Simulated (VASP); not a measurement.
Wanted: the native input for a VASP 6.6.1 run.

```
Task                   : single point
Functional             : PBE
Potentials or basis    : VASP PAW PBE potentials, release 64 (Yb)
Cutoff                 : 520 eV
k mesh                 : 15 × 15 × 15
Occupations            : fermi-dirac, width 0.05 eV
Spin                   : no spin polarisation
Dipole correction      : no
Further INCAR settings : ALGO = Normal; EDIFF = 1e-06; NBANDS = 18
```

The structure of Yb lies in POSCAR:

```
Yb
1.0
   -2.0385480028      2.0385480028      2.0385480028
    2.0385480028     -2.0385480028      2.0385480028
    2.0385480028      2.0385480028     -2.0385480028
Yb
1
Direct
    0.0000000000      0.0000000000      0.0000000000
```

This isn't the form of Yb at room conditions, which is fcc.

The input as run:

INCAR

```
SYSTEM = Yb
PREC = Accurate ; ENCUT = 520
EDIFF = 1E-6 ; ISMEAR = -1
SIGMA = 0.05 ; LREAL = .False.
LASPH = .True. ; NELM = 80
ALGO = Normal ; ISIF = 2
LWAVE = .False. ; LCHARG = .False.
GGA = PE ; NBANDS = 18
```

KPOINTS

```
regular mesh
0
Gamma
  15 15 15
  0 0 0
```

Potentials or basis: VASP PAW PBE potentials, release 64 (Yb).

Run with:

```bash
$ cat potpaw_PBE.64/Yb/POTCAR > POTCAR
$ mpirun -np 1 vasp_std > vasp.out
```

It gave:

The pressure is 0.0 GPa. The band gap on the k mesh is zero (bands 12 and 13 overlap by 0.67 eV).

Caveat: spin-orbit coupling is left out, which moves the levels of the heavy elements.

Run time: 2.2 min on 1 thread of Intel(R) Xeon(R) Platinum 8488C (Sapphire Rapids), with other jobs on the host, peak memory 0.23 GiB.
